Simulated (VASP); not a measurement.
MnSb:

```
Sb Mn
1.0
     0.00000    2.79502    2.79502
     2.79502    0.00000    2.79502
     2.79502    2.79502    0.00000
Sb Mn
1 1
Direct
  0.50000 0.50000 0.50000
  0.00000 0.00000 0.00000
```

* Program: VASP 6.6.1
* Task: relaxation of cell and atoms
* Functional: r2SCAN
* Potentials or basis: VASP PAW PBE potentials, release 64 (Sb, Mn_pv)
* Cutoff: 600 eV
* k mesh: 8 × 8 × 8
* Occupations: fermi-dirac, width 0.05 eV
* Spin: collinear spin, ferromagnetic start
* Starting moments: [0.0, 4.0] μB
* Hubbard terms: Mn d U = 4.0 eV

At the start: pressure 7.6 GPa; volume 21.83 Å³/atom.

Q: How do energy, volume and symmetry change on relaxing?

A: Over 4 steps the energy falls by 53.6 meV/atom and the volume is 24.42 Å³/atom (+11.8 %); space group Fm-3m (No. 225, to 0.1 Å) before and after; moment 4.14 μB per cell.

Step by step:
| step | energy change (eV) | largest force (eV/Å) | pressure (GPa) | volume (Å³) |
| --- | --- | --- | --- | --- |
| 1 | 0.0000 | 0.0000 | 7.55 | 43.67 |
| 2 | -0.0978 | 0.0000 | -1.64 | 50.50 |
| 3 | -0.1072 | 0.0000 | 0.07 | 48.73 |
| 4 | -0.1072 | 0.0000 | -0.04 | 48.83 |

Final structure:
```
CELL_PARAMETERS angstrom
0.00000 2.90108 2.90108
2.90108 0.00000 2.90108
2.90108 2.90108 0.00000
ATOMIC_POSITIONS crystal
Sb 0.50000 0.50000 0.50000
Mn 0.00000 0.00000 0.00000
```

Caveat: the PAW data sets were made with another functional, which shifts forces and pressure a little; a cell with one magnetic atom can't hold antiferromagnetic order, which such compounds often take; the U is typed as a test and isn't derived for this compound.

Cost: the r2SCAN+U cell relaxation behind this (2 atoms in its input) needed 3.3 min of wall time on one MPI rank of Intel Xeon 6975P-C (Granite Rapids). Command: `mpirun -np 1 vasp_std > vasp.out`. The host was shared with other jobs, which can slow a run.
